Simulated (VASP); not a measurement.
Write the native input for VASP 6.6.1 that does the following.

* Task: single point
* Functional: PBE
* Potentials or basis: VASP PAW PBE potentials, release 64 (Be, Te)
* Cutoff: 600 eV
* k mesh: 4 × 4 × 4
* Occupations: gaussian, width 0.2 eV
* Spin: no spin polarisation
* Dipole correction: no
* Further INCAR settings: ALGO = Normal; EDIFF = 1e-06; NBANDS = 20

The structure of Be7Te lies in POSCAR:

```
Be7Te
1.0
    6.9341555485      0.0000000000      0.0000000000
   -3.4670777743      6.0051548588      0.0000000000
    0.0000000000      0.0000000000      4.6894845128
Be Te
7 1
Direct
    0.6470827658      0.0000000000      0.5000000000
    0.0000000000      0.6470827658      0.5000000000
    0.3529172342      0.3529172342      0.5000000000
    0.3529172342      0.0000000000      0.5000000000
    0.0000000000      0.3529172342      0.5000000000
    0.6470827658      0.6470827658      0.5000000000
    0.0000000000      0.0000000000      0.0000000000
    0.0000000000      0.0000000000      0.5000000000
```

The cell was generated, and may not be a known phase.

These files were run (other wordings do the same):

INCAR

```
SYSTEM = Be7Te
  PREC = Accurate
  ENCUT = 600
  EDIFF = 1E-6
  ISMEAR = 0
  SIGMA = 0.2
  LREAL = .False.
  LASPH = .True.
  NELM = 120
  ALGO = Normal
  ISIF = 2
  LWAVE = .False.
  LCHARG = .True.
  GGA = PE
  LELF = .True.
  LVHAR = .True.
  NBANDS = 20
  GGA_COMPAT = .False.
```

KPOINTS

```
Automatic mesh
0
Gamma
  4 4 4
  0 0 0
```

Potentials or basis: VASP PAW PBE potentials, release 64 (Be, Te).

Command:

```sh
$ cat potpaw_PBE.64/Be/POTCAR potpaw_PBE.64/Te/POTCAR > POTCAR
$ mpirun -np 1 vasp_std > vasp.out
```

It gave:

| Property | Result |
| --- | --- |
| Pressure | 0.0 GPa |
| Largest force | 0.045 eV/Å |
| Band gap on the k mesh | zero (bands 10 and 11 overlap by 1.71 eV) |

Caveat: spin-orbit coupling is left out, which moves the levels of the heavy elements.

Run time: 81 s on 1 thread of Intel Xeon 8481C, with other jobs on the host, peak memory 0.37 GiB.
